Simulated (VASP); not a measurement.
# MgSe (P6_3mc) in VASP: further runs

The runs below take MgSe through single point, with PBEsol.

Program: VASP 6.6.1. These are calculated values, not measurements. Logs are shortened: lines on timing, memory, paths and dates and some standing lists are left out, and cuts for length are marked.

## 1. The cell of the first run

Symmetry: P6_3mc, No. 186, hexagonal system. The conventional cell has a = 4.278 Å, b = 4.278 Å, c = 6.601 Å, α = 90.00°, β = 90.00°, γ = 120.00°. Within 2.8 Å of Mg (site symmetry 3m) lie 4 Se at 2.12 to 2.74 Å. Se (site symmetry 3m) has 4 Mg at 2.12 to 2.74 Å within 2.8 Å.

## 2. Single point, PBEsol

Contents of INCAR:

```
SYSTEM = MgSe
ALGO = Normal ; EDIFF = 1E-6
ENCUT = 600 ; GGA = PS
GGA_COMPAT = .FALSE. ; ISIF = 2
ISMEAR = 0 ; LASPH = .TRUE.
LCHARG = .FALSE. ; LREAL = .FALSE.
LWAVE = .FALSE. ; NBANDS = 16
NELM = 120 ; PREC = Accurate
SIGMA = 0.05
```

Contents of KPOINTS:

```
k-points
0
G
  6 6 4
  0 0 0
```

Contents of POSCAR:

```
MgSe
1.0
    4.2779144554      0.0000000000      0.0000000000
   -2.1389572277      3.7047825936      0.0000000000
    0.0000000000      0.0000000000      6.6008220047
Mg Se
2 2
Direct
    0.6666666667      0.3333333333      0.5565798722
    0.3333333333      0.6666666667      1.0565798722
    0.6666666667      0.3333333333      0.8773908112
    0.3333333333      0.6666666667      0.3773908112
```

Potentials or basis: VASP PAW PBE potentials, release 64 (Mg, Se).

Launch:

```console
> cat potpaw_PBE.64/Mg/POTCAR potpaw_PBE.64/Se/POTCAR > POTCAR
> mpirun -np 1 vasp_std > vasp.out
```

OUTCAR:

```text
SYSTEM = MgSe
   EDIFF = 1E-6
   ENCUT = 600
   GGA = PS
   ISIF = 2
   ISMEAR = 0
   LASPH = .TRUE.
   LREAL = .FALSE.
   NELM = 120
   PREC = Accurate

 ion  position               nearest neighbor table
   1  0.667  0.333  0.557-   3 2.12   4 2.74   4 2.74   4 2.74
   2  0.333  0.667  0.057-   4 2.12   3 2.74   3 2.74   3 2.74
   3  0.667  0.333  0.877-   1 2.12   2 2.74   2 2.74   2 2.74
   4  0.333  0.667  0.377-   2 2.12   1 2.74   1 2.74   1 2.74

  LATTYP: Found a hexagonal cell.
 ALAT       =     4.2779144554
 C/A-ratio  =     1.5430000000

  Lattice vectors:

 A1 = (   4.2779144554,   0.0000000000,   0.0000000000)
 A2 = (  -2.1389572277,   3.7047825936,   0.0000000000)
 A3 = (   0.0000000000,   0.0000000000,   6.6008220047)

Analysis of symmetry for initial positions (statically):
=====================================================================
 Subroutine PRICEL returns:
 Original cell was already a primitive cell.

 Routine SETGRP: Setting up the symmetry group for a
 hexagonal supercell.

 Subroutine GETGRP returns: Found 12 space group operations
 (whereof  6 operations were pure point group operations)
 out of a pool of 24 trial point group operations.

The static configuration has the point symmetry C_3v.
 The point group associated with its full space group is C_6v.

Analysis of symmetry for dynamics (positions and initial velocities):
=====================================================================
 Subroutine PRICEL returns:
 Original cell was already a primitive cell.

 Routine SETGRP: Setting up the symmetry group for a
 hexagonal supercell.

 Subroutine GETGRP returns: Found 12 space group operations
 (whereof  6 operations were pure point group operations)
 out of a pool of 24 trial point group operations.

The dynamic configuration has the point symmetry C_3v.
 The point group associated with its full space group is C_6v.

 Subroutine INISYM returns: Found 12 space group operations
 (whereof  6 operations are pure point group operations),
 and found     1 'primitive' translations

----------------------------------------------------------------------------------------

                                     Primitive cell

  volume of cell :     104.6147

  direct lattice vectors                    reciprocal lattice vectors
     4.277914455  0.000000000  0.000000000     0.233758765  0.134960686  0.000000000
    -2.138957228  3.704782594  0.000000000     0.000000000  0.269921372  0.000000000
     0.000000000  0.000000000  6.600822005     0.000000000  0.000000000  0.151496283

  length of vectors
     4.277914455  4.277914455  6.600822005     0.269921372  0.269921372  0.151496283

  position of ions in fractional coordinates (direct lattice)
     0.666666667  0.333333333  0.556579872
     0.333333333  0.666666667  0.056579872
     0.666666667  0.333333333  0.877390811
     0.333333333  0.666666667  0.377390811

  ion indices of the primitive-cell ions
   primitive index   ion index
                 1           1
                 2           2
                 3           3
                 4           4

----------------------------------------------------------------------------------------

 KPOINTS: k-points

Automatic generation of k-mesh.
 Grid dimensions read from file:
 generate k-points for:    6    6    4

 Generating k-lattice:

  Cartesian coordinates                     Fractional coordinates (reciprocal lattice)
     0.038959794  0.022493448  0.000000000     0.166666667 -0.000000000  0.000000000
     0.000000000  0.044986895  0.000000000     0.000000000  0.166666667  0.000000000
     0.000000000  0.000000000  0.037874071     0.000000000  0.000000000  0.250000000

  Length of vectors
     0.044986895  0.044986895  0.037874071

  Shift w.r.t. Gamma in fractional coordinates (k-lattice)
     0.000000000  0.000000000  0.000000000

 Subroutine IBZKPT returns following result:
 ===========================================

 Found     21 irreducible k-points:

 Following reciprocal coordinates:
            Coordinates               Weight
  0.000000  0.000000  0.000000      1.000000
  0.166667  0.000000  0.000000      6.000000
  0.333333  0.000000  0.000000      6.000000
  0.500000 -0.000000  0.000000      3.000000
  0.166667  0.166667  0.000000      6.000000
  0.333333  0.166667  0.000000     12.000000
[... 13 lines left out ...]
  0.333333  0.166667  0.500000     12.000000
  0.333333  0.333333  0.500000      2.000000
   k-points           NKPTS =     21   k-points in BZ     NKDIM =     21   number of bands    NBANDS=     16
   number of dos      NEDOS =    301   number of ions     NIONS =      4
   total plane-waves  NPLWV =  69984
   dimension x,y,z NGX =    36 NGY =   36 NGZ =   54
   dimension x,y,z NGXF=    72 NGYF=   72 NGZF=  108
   ions per type =               2   2
   NGX,Y,Z   is equivalent  to a cutoff of  13.99, 13.99, 13.60 a.u.
   NGXF,Y,Z  is equivalent  to a cutoff of  27.98, 27.98, 27.20 a.u.
 SYSTEM =  MgSe
   PREC   = accura    normal or accurate (medium, high low for compatibility)
   ISTART =      0    job   : 0-new  1-cont  2-samecut
   ICHARG =      2    charge: 1-file 2-atom 10-const
   ISPIN  =      1    spin polarized calculation?
   LNONCOLLINEAR =      F non collinear calculations
   LSORBIT =      F    spin-orbit coupling
   LASPH  =      T    aspherical Exc in radial PAW
   ENCUT  =  600.0 eV  44.10 Ry    6.64 a.u.   8.54  8.54 13.18*2*pi/ulx,y,z
   NELM   =    120;   NELMIN=  2; NELMDL= -5     # of ELM steps
   EDIFF  = 0.1E-05   stopping-criterion for ELM
   LREAL  =      F    real-space projection
   EDIFFG = 0.1E-04   stopping-criterion for IOM
   NSW    =      0    number of steps for IOM
   IBRION =     -1    ionic relax: 0-MD 1-quasi-New 2-CG
   NFREE  =      0    steps in history (QN), initial steepest desc. (CG)
   ISIF   =      2    stress and relaxation
   ISYM   =      2    0-nonsym 1-usesym 2-fastsym
   POTIM  = 0.5000    time-step for ionic-motion
   TEBEG  =    0.0;   TEEND  =   0.0 temperature during run
   PSTRESS=    0.0 pullay stress
   NELECT =      16.0000    total number of electrons
   NUPDOWN=      -1.0000    fix difference up-down
   EMIN   =  10.00;   EMAX   =-10.00  energy-range for DOS
   EFERMI =   0.00;   METHOD = LEGACY
   ISMEAR =     0;   SIGMA  =   0.05  broadening in eV -4-tet -1-fermi 0-gaus
   EFERMI_NEDOS =   21; number of points for ismear=-14 and -15
   IALGO  =     38    algorithm
   IMIX   =      4    mixing-type and parameters
     AMIX     =   0.40;   BMIX     =  1.00
     AMIX_MAG =   1.60;   BMIX_MAG =  1.00
  volume/ion in A,a.u.               =      26.15       176.49
  Fermi-wavevector in a.u.,A,eV,Ry     =   0.875489  1.654434 10.428600  0.766480
  Thomas-Fermi vector in A             =   1.995167
   LORBIT       =      0    0 simple, 1 ext, 2 COOP (PROOUT), +10 PAW based schemes
   GGA     = PS    functional components
   LHFCALC =     F    Hartree Fock is set to
   AEXX    =    0.0000 exact exchange contribution
   IVDW    =     0    specifies the selected vdW correction
   LEPSILON=     F    determine dielectric tensor
   LRPA    =     F    only Hartree local field effects (RPA)
 non-spin polarized calculation
 Gauss-broadening in eV      SIGMA  =   0.05
  energy-cutoff  :      600.00
  volume of cell :      104.61
 maximum number of plane-waves:      3537
 NGX is ok and might be reduce to    36
   NGX = 17   NGY = 17   NGZ = 27

 number of electron      16.0000000 magnetization

 Free energy of the ion-electron system (eV)
  ---------------------------------------------------
  ext. energy  EPLUGINS =         0.00000000
  ---------------------------------------------------
  free energy    TOTEN  =       -14.24247204 eV

  energy without entropy =      -14.24247204  energy(sigma->0) =      -14.24247204

 E-fermi :   0.9325     XC(G=0):  -8.3343

 val. band max:        0.7058369553   @ k =   0.0000   0.0000   0.0000
 cond. band min:       3.1619143189   @ k =   0.0000   0.0000   0.0000
 fundamental gap:      2.4560773635
 Fermi energy:         0.9325204667

 k-point     1 :       0.0000    0.0000    0.0000
  band No.  band energies     occupation
      1     -11.1468      2.00000
      2     -10.4703      2.00000
      3      -2.9342      2.00000
      4       0.1633      2.00000
      5       0.1633      2.00000
      6       0.2130      2.00000
[... 8 lines left out ...]
     15       8.8195      0.00000
     16       8.8362      0.00000

 k-point     2 :       0.1667    0.0000    0.0000
  band No.  band energies     occupation
      1     -11.0444      2.00000
      2     -10.4368      2.00000
      3      -2.7365      2.00000
      4      -0.6159      2.00000
      5      -0.2063      2.00000
      6      -0.0609      2.00000
[... 8 lines left out ...]
     15       8.5740      0.00000
     16       8.6835      0.00000

 k-point     3 :       0.3333    0.0000    0.0000
  band No.  band energies     occupation
      1     -10.8016      2.00000
      2     -10.3934      2.00000
      3      -2.2254      2.00000
      4      -1.7135      2.00000
      5      -1.1631      2.00000
      6      -0.4059      2.00000
[... 8 lines left out ...]
     15       8.9091      0.00000
     16      10.1676      0.00000

 k-point     4 :       0.5000   -0.0000    0.0000
  band No.  band energies     occupation
      1     -10.6335      2.00000
      2     -10.4104      2.00000
      3      -2.2307      2.00000
      4      -1.6605      2.00000
      5      -1.5789      2.00000
      6      -0.7335      2.00000
[... 8 lines left out ...]
     15       9.8458      0.00000
     16      11.1991      0.00000

 k-point     5 :       0.1667    0.1667    0.0000
  band No.  band energies     occupation
      1     -10.8700      2.00000
      2     -10.3987      2.00000
      3      -2.3718      2.00000
      4      -1.2165      2.00000
      5      -1.1726      2.00000
      6      -0.3205      2.00000
[... 8 lines left out ...]
     15       8.5693      0.00000
     16       9.7020      0.00000

 k-point     6 :       0.3333    0.1667    0.0000
  band No.  band energies     occupation
      1     -10.6401      2.00000
      2     -10.4046      2.00000
      3      -1.9974      2.00000
      4      -1.7263      2.00000
      5      -1.4412      2.00000
      6      -0.8925      2.00000
[... 8 lines left out ...]
     15       9.2550      0.00000
     16      10.5156      0.00000
[... 210 lines left out ...]
 k-point    18 :       0.5000   -0.0000    0.5000
  band No.  band energies     occupation
      1     -10.5196      2.00000
      2     -10.5196      2.00000
      3      -2.4815      2.00000
      4      -2.4815      2.00000
      5      -0.3571      2.00000
      6      -0.3571      2.00000
[... 8 lines left out ...]
     15       9.3378      0.00000
     16       9.3378      0.00000

 k-point    19 :       0.1667    0.1667    0.5000
  band No.  band energies     occupation
      1     -10.6440      2.00000
      2     -10.6440      2.00000
      3      -2.0285      2.00000
      4      -2.0285      2.00000
      5      -0.3509      2.00000
      6      -0.3509      2.00000
[... 8 lines left out ...]
     15       8.6642      0.00000
     16       8.6642      0.00000

 k-point    20 :       0.3333    0.1667    0.5000
  band No.  band energies     occupation
      1     -10.5205      2.00000
      2     -10.5205      2.00000
      3      -2.3328      2.00000
      4      -2.3328      2.00000
      5      -0.7303      2.00000
      6      -0.7303      2.00000
[... 8 lines left out ...]
     15       9.3374      0.00000
     16       9.3374      0.00000

 k-point    21 :       0.3333    0.3333    0.5000
  band No.  band energies     occupation
      1     -10.4783      2.00000
      2     -10.4783      2.00000
      3      -2.2624      2.00000
      4      -2.2624      2.00000
      5      -1.1871      2.00000
      6      -1.1871      2.00000
[... 8 lines left out ...]
     15       9.4656      0.00000
     16       9.4656      0.00000

------------------------ aborting loop because EDIFF is reached ----------------------------------------

  FORCE on cell =-STRESS in cart. coord.  units (eV):
  Direction    XX          YY          ZZ          XY          YZ          ZX
  --------------------------------------------------------------------------------------
  -------------------------------------------------------------------------------------
  Total       -2.5266075     -2.5266075     18.5723158      0.0000000     -0.0000000      0.0000000
  in kB      -38.6950592    -38.6950592    284.4354991      0.0000000     -0.0000000      0.0000000
  external PRESSURE =      69.0151269 kB  Pullay stress =       0.0000000 kB

 VOLUME and BASIS-vectors are now :
 -----------------------------------------------------------------------------
  energy-cutoff  :      600.00
  volume of cell :      104.61
      direct lattice vectors                 reciprocal lattice vectors
     4.277914455  0.000000000  0.000000000     0.233758765  0.134960686  0.000000000
    -2.138957228  3.704782594  0.000000000     0.000000000  0.269921372  0.000000000
     0.000000000  0.000000000  6.600822005     0.000000000  0.000000000  0.151496283

 POSITION                                       TOTAL-FORCE (eV/Angst)
 -----------------------------------------------------------------------------------
      2.13896      1.23493      3.67388        -0.000000      0.000000     -5.279259
     -0.00000      2.46986      0.37347        -0.000000     -0.000000     -5.279259
      2.13896      1.23493      5.79150         0.000000     -0.000000      5.279259
     -0.00000      2.46986      2.49109        -0.000000      0.000000      5.279259
 -----------------------------------------------------------------------------------
    total drift:                               -0.000000      0.000000     -0.000334

  FREE ENERGIE OF THE ION-ELECTRON SYSTEM (eV)
  ---------------------------------------------------
  free  energy   TOTEN  =       -14.2424720400 eV

  energy  without entropy=      -14.2424720400  energy(sigma->0) =      -14.24247204
```

It took 21 s on 1 thread of Intel Xeon 6975P-C (Granite Rapids), shared host; peak memory 0.25 GiB.

Results:

```
Free energy            : -14.2425 eV
Pressure               : 6.9 GPa
Largest force          : 5.279 eV/Å
Band gap on the k mesh : 2.46 eV
```

Forces on the atoms (eV/Å):
```
Mg   0.000  0.000 -5.279
Mg   0.000  0.000 -5.279
Se   0.000  0.000  5.279
Se   0.000  0.000  5.279
```

Stress tensor (GPa, compression positive):
```
-3.87  0.00  0.00
 0.00 -3.87  0.00
 0.00  0.00 28.44
```

Caveat: the stress differs along the axes, from -4 to 28 GPa; the PAW data sets were made with another functional, which shifts forces and pressure a little.

[end of part 1 of 2]
